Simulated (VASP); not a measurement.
Write the native input for VASP 6.6.1 that does the following.

* Task: single point
* Functional: PBE
* Potentials or basis: VASP PAW PBE potentials, release 64 (Al, Co, Ru_pv)
* Cutoff: 520 eV
* k mesh: 12 × 12 × 8
* Occupations: gaussian, width 0.1 eV
* Spin: no spin polarisation
* Dipole correction: no
* Further INCAR settings: ALGO = Fast; EDIFF = 1e-06; NBANDS = 30

The structure of Al3Co2Ru lies in POSCAR:

```
Al3Co2Ru
1.0
    4.1911901108      0.0000000000      0.0000000000
   -2.0955950554      3.6296771081      0.0000000000
    0.0000000000      0.0000000000      5.1435435757
Al Co Ru
3 2 1
Direct
    0.3333333333      0.6666666667      0.3261535330
    0.6666666667      0.3333333333      0.6738464670
    0.0000000000      0.0000000000      0.0000000000
    0.3333333333      0.6666666667      0.8367227614
    0.6666666667      0.3333333333      0.1632772386
    0.0000000000      0.0000000000      0.5000000000
```

The input as run:

INCAR

```
PREC     = Accurate       # precision mode
ENCUT    = 520            # plane-wave cutoff, eV
EDIFF    = 1E-6           # SCF threshold, eV
ISMEAR   = 0              # smearing method
SIGMA    = 0.1            # smearing width, eV
LREAL    = F              # projectors in reciprocal space
LASPH    = T              # aspherical terms in the spheres
NELM     = 100            # most SCF steps
ALGO     = Fast           # electronic algorithm
ISIF     = 2              # what is computed and relaxed
LWAVE    = F              # write WAVECAR
LCHARG   = F              # write CHGCAR
GGA      = PE             # functional
NBANDS   = 30             # bands
```

KPOINTS

```
regular mesh
0
Gamma
  12 12 8
```

Potentials or basis: VASP PAW PBE potentials, release 64 (Al, Co, Ru_pv).

The run is started by

```bash
$ cat potpaw_PBE.64/Al/POTCAR potpaw_PBE.64/Co/POTCAR potpaw_PBE.64/Ru_pv/POTCAR > POTCAR
$ mpirun -np 1 vasp_std > vasp.out
```

Results of the run:

| Property | Result |
| --- | --- |
| Pressure | -9.6 GPa |
| Largest force | 0.010 eV/Å |
| Band gap on the k mesh | zero (an odd number of electrons rules out a gap without spin polarisation) |

Caveat: the cell stands under tension; the run has no spin polarisation.

It took 4.8 min on 1 thread of Intel(R) Xeon(R) Platinum 8559C (Emerald Rapids) (shared host), peak memory 0.41 GiB.
